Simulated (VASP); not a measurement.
# Rb (Fm-3m) in VASP: single point with PBE

Aim: the single point of Rb with PBE.

Everything below comes from runs of VASP 6.6.1. Logs are shortened: lines on timing, memory, paths and dates and some standing lists are left out, and cuts for length are marked.

## Step 1: The cell of the first run

It takes space group Fm-3m (No. 225, cubic). The conventional cell has a = 7.154 Å, b = 7.154 Å, c = 7.154 Å, α = 90.00°, β = 90.00°, γ = 90.00°.

This isn't the form of Rb at room conditions, which is bcc.

## Step 2: Single point, PBE (91.52 Å³/atom)

The input, INCAR:

```
  PREC = Accurate
  ENCUT = 500
  EDIFF = 1E-6
  ISMEAR = 0
  SIGMA = 0.05
  LREAL = False
  LASPH = True
  NELM = 120
  ALGO = Normal
  ISIF = 2
  LWAVE = False
  LCHARG = False
  GGA = PE
  NBANDS = 10
  GGA_COMPAT = False
```

The input, KPOINTS:

```
Automatic mesh
0
Gamma
  10 10 10
```

The input, POSCAR:

```
Rb
1.0
    0.0000000000      3.5768493009      3.5768493009
    3.5768493009      0.0000000000      3.5768493009
    3.5768493009      3.5768493009      0.0000000000
Rb
1
Direct
    0.0000000000      0.0000000000      0.0000000000
```

Potentials or basis: VASP PAW PBE potentials, release 64 (Rb_sv).

Launch:

```sh
$ cat potpaw_PBE.64/Rb_sv/POTCAR > POTCAR
$ mpirun -np 1 vasp_std > vasp.out
```

OUTCAR:

```text
PREC = Accurate
   ENCUT = 500
   EDIFF = 1E-6
   ISMEAR = 0
   LREAL = False
   LASPH = True
   NELM = 120
   ISIF = 2
   GGA = PE

 ion  position               nearest neighbor table
   1  0.000  0.000  0.000-

  LATTYP: Found a face centered cubic cell.
 ALAT       =     7.1536986018

  Lattice vectors:

 A1 = (   0.0000000000,   3.5768493009,   3.5768493009)
 A2 = (   3.5768493009,   0.0000000000,   3.5768493009)
 A3 = (   3.5768493009,   3.5768493009,   0.0000000000)

Analysis of symmetry for initial positions (statically):
=====================================================================
 Subroutine PRICEL returns:
 Original cell was already a primitive cell.

 Routine SETGRP: Setting up the symmetry group for a
 face centered cubic supercell.

 Subroutine GETGRP returns: Found 48 space group operations
 (whereof 48 operations were pure point group operations)
 out of a pool of 48 trial point group operations.

The static configuration has the point symmetry O_h .

Analysis of symmetry for dynamics (positions and initial velocities):
=====================================================================
 Subroutine PRICEL returns:
 Original cell was already a primitive cell.

 Routine SETGRP: Setting up the symmetry group for a
 face centered cubic supercell.

 Subroutine GETGRP returns: Found 48 space group operations
 (whereof 48 operations were pure point group operations)
 out of a pool of 48 trial point group operations.

The dynamic configuration has the point symmetry O_h .

 Subroutine INISYM returns: Found 48 space group operations
 (whereof 48 operations are pure point group operations),
 and found     1 'primitive' translations

----------------------------------------------------------------------------------------

                                     Primitive cell

  volume of cell :      91.5234

  direct lattice vectors                    reciprocal lattice vectors
     0.000000000  3.576849301  3.576849301    -0.139787829  0.139787829  0.139787829
     3.576849301  0.000000000  3.576849301     0.139787829 -0.139787829  0.139787829
     3.576849301  3.576849301  0.000000000     0.139787829  0.139787829 -0.139787829

  length of vectors
     5.058428792  5.058428792  5.058428792     0.242119623  0.242119623  0.242119623

  position of ions in fractional coordinates (direct lattice)
     0.000000000  0.000000000  0.000000000

  ion indices of the primitive-cell ions
   primitive index   ion index
                 1           1

----------------------------------------------------------------------------------------

 KPOINTS: Automatic mesh

Automatic generation of k-mesh.
 Grid dimensions read from file:
 generate k-points for:   10   10   10

 Generating k-lattice:

  Cartesian coordinates                     Fractional coordinates (reciprocal lattice)
    -0.013978783  0.013978783  0.013978783     0.100000000  0.000000000  0.000000000
     0.013978783 -0.013978783  0.013978783     0.000000000  0.100000000  0.000000000
     0.013978783  0.013978783 -0.013978783     0.000000000  0.000000000  0.100000000

  Length of vectors
     0.024211962  0.024211962  0.024211962

  Shift w.r.t. Gamma in fractional coordinates (k-lattice)
     0.000000000  0.000000000  0.000000000

 Subroutine IBZKPT returns following result:
 ===========================================

 Found     47 irreducible k-points:

 Following reciprocal coordinates:
            Coordinates               Weight
  0.000000  0.000000  0.000000      1.000000
  0.100000  0.000000  0.000000      8.000000
  0.200000  0.000000  0.000000      8.000000
  0.300000  0.000000  0.000000      8.000000
  0.400000  0.000000  0.000000      8.000000
  0.500000  0.000000  0.000000      4.000000
[... 16 lines left out ...]
  0.300000  0.300000  0.000000      6.000000
  0.400000  0.300000  0.000000     24.000000
 [... further k-points ...]
   k-points           NKPTS =     47   k-points in BZ     NKDIM =     47   number of bands    NBANDS=     10
   number of dos      NEDOS =    301   number of ions     NIONS =      1
   total plane-waves  NPLWV =  64000
   dimension x,y,z NGX =    40 NGY =   40 NGZ =   40
   dimension x,y,z NGXF=    80 NGYF=   80 NGZF=   80
   ions per type =               1
   NGX,Y,Z   is equivalent  to a cutoff of  13.15, 13.15, 13.15 a.u.
   NGXF,Y,Z  is equivalent  to a cutoff of  26.29, 26.29, 26.29 a.u.
 SYSTEM =  unknown system
   PREC   = accura    normal or accurate (medium, high low for compatibility)
   ISTART =      0    job   : 0-new  1-cont  2-samecut
   ICHARG =      2    charge: 1-file 2-atom 10-const
   ISPIN  =      1    spin polarized calculation?
   LNONCOLLINEAR =      F non collinear calculations
   LSORBIT =      F    spin-orbit coupling
   LASPH  =      T    aspherical Exc in radial PAW
   ENCUT  =  500.0 eV  36.75 Ry    6.06 a.u.   9.22  9.22  9.22*2*pi/ulx,y,z
   NELM   =    120;   NELMIN=  2; NELMDL= -5     # of ELM steps
   EDIFF  = 0.1E-05   stopping-criterion for ELM
   LREAL  =      F    real-space projection
   EDIFFG = 0.1E-04   stopping-criterion for IOM
   NSW    =      0    number of steps for IOM
   IBRION =     -1    ionic relax: 0-MD 1-quasi-New 2-CG
   NFREE  =      0    steps in history (QN), initial steepest desc. (CG)
   ISIF   =      2    stress and relaxation
   ISYM   =      2    0-nonsym 1-usesym 2-fastsym
   POTIM  = 0.5000    time-step for ionic-motion
   TEBEG  =    0.0;   TEEND  =   0.0 temperature during run
   PSTRESS=    0.0 pullay stress
   NELECT =       9.0000    total number of electrons
   NUPDOWN=      -1.0000    fix difference up-down
   EMIN   =  10.00;   EMAX   =-10.00  energy-range for DOS
   EFERMI =   0.00;   METHOD = LEGACY
   ISMEAR =     0;   SIGMA  =   0.05  broadening in eV -4-tet -1-fermi 0-gaus
   EFERMI_NEDOS =   21; number of points for ismear=-14 and -15
   IALGO  =     38    algorithm
   IMIX   =      4    mixing-type and parameters
     AMIX     =   0.40;   BMIX     =  1.00
     AMIX_MAG =   1.60;   BMIX_MAG =  1.00
  volume/ion in A,a.u.               =      91.52       617.63
  Fermi-wavevector in a.u.,A,eV,Ry     =   0.755634  1.427942  7.768699  0.570983
  Thomas-Fermi vector in A             =   1.853573
   LORBIT       =      0    0 simple, 1 ext, 2 COOP (PROOUT), +10 PAW based schemes
   GGA     = PE    functional components
   LHFCALC =     F    Hartree Fock is set to
   AEXX    =    0.0000 exact exchange contribution
   IVDW    =     0    specifies the selected vdW correction
   LEPSILON=     F    determine dielectric tensor
   LRPA    =     F    only Hartree local field effects (RPA)
 non-spin polarized calculation
 Gauss-broadening in eV      SIGMA  =   0.05
  energy-cutoff  :      500.00
  volume of cell :       91.52
 maximum number of plane-waves:      2346
 NGX is ok and might be reduce to    40

 number of electron       9.0000000 magnetization

 Free energy of the ion-electron system (eV)
  ---------------------------------------------------
  ext. energy  EPLUGINS =         0.00000000
  ---------------------------------------------------
  free energy    TOTEN  =        -0.93680444 eV

  energy without entropy =       -0.93500719  energy(sigma->0) =       -0.93590581

 E-fermi :  -0.0428     XC(G=0):  -5.4518

 val. band max:       -0.0787657733   @ k =  -0.4000   0.1000   0.0000
 cond. band min:      -0.0371417140   @ k =   0.5000   0.3000   0.1000
 fundamental gap:      0.0416240593
 Fermi energy:        -0.0427608687

 k-point     1 :       0.0000    0.0000    0.0000
  band No.  band energies     occupation
      1     -28.9016      2.00000
      2     -12.9455      2.00000
      3     -12.9455      2.00000
      4     -12.9455      2.00000
      5      -1.9662      2.00000
      6       3.5870      0.00000
      7       3.5870      0.00000
      8       3.5870      0.00000
      9       4.9161      0.00000
     10       4.9161      0.00000

 k-point     2 :       0.1000    0.0000    0.0000
  band No.  band energies     occupation
      1     -28.9012      2.00000
      2     -12.9545      2.00000
      3     -12.9467      2.00000
      4     -12.9467      2.00000
      5      -1.8553      2.00000
      6       3.2800      0.00000
      7       3.6339      0.00000
      8       3.6339      0.00000
      9       4.7889      0.00000
     10       4.7889      0.00000

 k-point     3 :       0.2000    0.0000    0.0000
  band No.  band energies     occupation
      1     -28.9003      2.00000
      2     -12.9779      2.00000
      3     -12.9499      2.00000
      4     -12.9499      2.00000
      5      -1.5321      2.00000
      6       2.6495      0.00000
      7       3.6838      0.00000
      8       3.6838      0.00000
      9       4.6740      0.00000
     10       4.6740      0.00000

 k-point     4 :       0.3000    0.0000    0.0000
  band No.  band energies     occupation
      1     -28.8992      2.00000
      2     -13.0065      2.00000
      3     -12.9539      2.00000
      4     -12.9539      2.00000
      5      -1.0261      2.00000
      6       1.9379      0.00000
      7       3.5799      0.00000
      8       3.5799      0.00000
      9       4.9193      0.00000
     10       4.9193      0.00000
[... 222 lines left out ...]
 k-point    22 :      -0.2000    0.2000    0.0000
  band No.  band energies     occupation
      1     -28.8988      2.00000
      2     -13.0020      2.00000
      3     -12.9713      2.00000
      4     -12.9535      2.00000
      5      -0.8546      2.00000
      6       2.1522      0.00000
      7       2.7197      0.00000
      8       3.8934      0.00000
      9       4.2884      0.00000
     10       5.4609      0.00000

 k-point    23 :       0.3000    0.3000    0.0000
  band No.  band energies     occupation
      1     -28.8984      2.00000
      2     -13.0036      2.00000
      3     -12.9677      2.00000
      4     -12.9677      2.00000
      5      -0.7294      2.00000
      6       2.2268      0.00000
      7       2.6497      0.00000
      8       3.9640      0.00000
      9       3.9640      0.00000
     10       5.4740      0.00000

 k-point    24 :       0.4000    0.3000    0.0000
  band No.  band energies     occupation
      1     -28.8977      2.00000
      2     -13.0159      2.00000
      3     -12.9743      2.00000
      4     -12.9715      2.00000
      5      -0.2770      2.00000
      6       1.9696      0.00000
      7       2.2597      0.00000
      8       4.0274      0.00000
      9       4.1015      0.00000
     10       5.7151      0.00000

 [... further k-points ...]

------------------------ aborting loop because EDIFF is reached ----------------------------------------

  FORCE on cell =-STRESS in cart. coord.  units (eV):
  Direction    XX          YY          ZZ          XY          YZ          ZX
  --------------------------------------------------------------------------------------
  -------------------------------------------------------------------------------------
  Total       -0.0015112     -0.0015112     -0.0015112      0.0000000     -0.0000000     -0.0000000
  in kB       -0.0264553     -0.0264553     -0.0264553      0.0000000     -0.0000000     -0.0000000
  external PRESSURE =      -0.0264553 kB  Pullay stress =       0.0000000 kB

 VOLUME and BASIS-vectors are now :
 -----------------------------------------------------------------------------
  energy-cutoff  :      500.00
  volume of cell :       91.52
      direct lattice vectors                 reciprocal lattice vectors
     0.000000000  3.576849301  3.576849301    -0.139787829  0.139787829  0.139787829
     3.576849301  0.000000000  3.576849301     0.139787829 -0.139787829  0.139787829
     3.576849301  3.576849301  0.000000000     0.139787829  0.139787829 -0.139787829

 POSITION                                       TOTAL-FORCE (eV/Angst)
 -----------------------------------------------------------------------------------
      0.00000      0.00000      0.00000         0.000000      0.000000      0.000000
 -----------------------------------------------------------------------------------
    total drift:                               -0.000000     -0.000000     -0.000000

  FREE ENERGIE OF THE ION-ELECTRON SYSTEM (eV)
  ---------------------------------------------------
  free  energy   TOTEN  =        -0.9368044375 eV

  energy  without entropy=       -0.9350071852  energy(sigma->0) =       -0.93590581
```

Wall time 75 s (1 thread of Intel Xeon 8259CL, shared host); peak memory 0.24 GiB.

What came out:

| Property | Result |
| --- | --- |
| Free energy | -0.9368 eV |
| Pressure | 0.0 GPa |
| Band gap on the k mesh | zero (an odd number of electrons rules out a gap without spin polarisation) |

Levels at points of the mesh, in eV from the Fermi level:
```csv
k point,band 3,band 4,band 5,band 6,band 7,band 8
"(0.00, 0.00, 0.00)",-12.90,-12.90,-1.92,3.63,3.63,3.63
"(0.50, 0.00, 0.00)",-12.92,-12.92,0.18,0.70,3.42,3.42
"(0.50, 0.50, 0.00)",-12.94,-12.94,0.67,1.44,1.87,4.51
```

The gap in the log of VASP goes by the Fermi energy; the results here count the filled bands.